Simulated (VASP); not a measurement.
Hf2TaN3, 6 atoms in the cell. The structure is tetragonal, space group P4mm (No. 99). The conventional cell has a = 3.105 Å, b = 3.105 Å, c = 7.924 Å, α = 90.00°, β = 90.00°, γ = 90.00°. Within 2.9 Å of Hf (site symmetry 4mm) lie 6 N at 2.20 to 2.31 Å. Within 2.9 Å of Hf (site symmetry 4mm) lie 5 N at 2.20 to 2.30 Å. Within 2.9 Å of Ta (site symmetry 4mm) lie 5 N at 2.20 to 2.40 Å. Within 2.9 Å of N (site symmetry 4mm) lie 5 Hf at 2.20 to 2.31 Å. Within 2.9 Å of N (site symmetry 4mm) lie 4 Ta at 2.20 Å and 1 Hf at 2.31 Å. N (site symmetry 4mm) has 5 Hf at 2.20 to 2.30 Å and 1 Ta at 2.40 Å within 2.9 Å. The cell was generated, and may not be a known phase.

- Program: VASP 6.6.1
- Task: single point
- Functional: PBE
- Potentials or basis: VASP PAW PBE potentials, release 64 (Hf_pv, Ta_pv, N)
- Cutoff: 600 eV
- k mesh: 6 × 6 × 2
- Occupations: gaussian, width 0.1 eV
- Spin: collinear spin
- Starting moments: [0.0, 0.0, 1.0, 0.0, 0.0, 0.0] μB
- Dipole correction: no
- Further INCAR settings: ALGO = Normal; EDIFF = 1e-06; NBANDS = 36

Potentials or basis: VASP PAW PBE potentials, release 64 (Hf_pv, Ta_pv, N).

Command:

```bash
$ cat potpaw_PBE.64/Hf_pv/POTCAR potpaw_PBE.64/Ta_pv/POTCAR potpaw_PBE.64/N/POTCAR > POTCAR
$ mpirun -np 1 vasp_std > vasp.out
```

Hardware: 1 thread of Oxide Virtual Turin-like Processor, with other jobs on the host.

Task: Estimate the wall time of this run.

Result: Wall time 4.2 min on 1 thread of Oxide Virtual Turin-like Processor, with other jobs on the host, peak memory 0.28 GiB. Counts: scf iterations 15, k points 20.
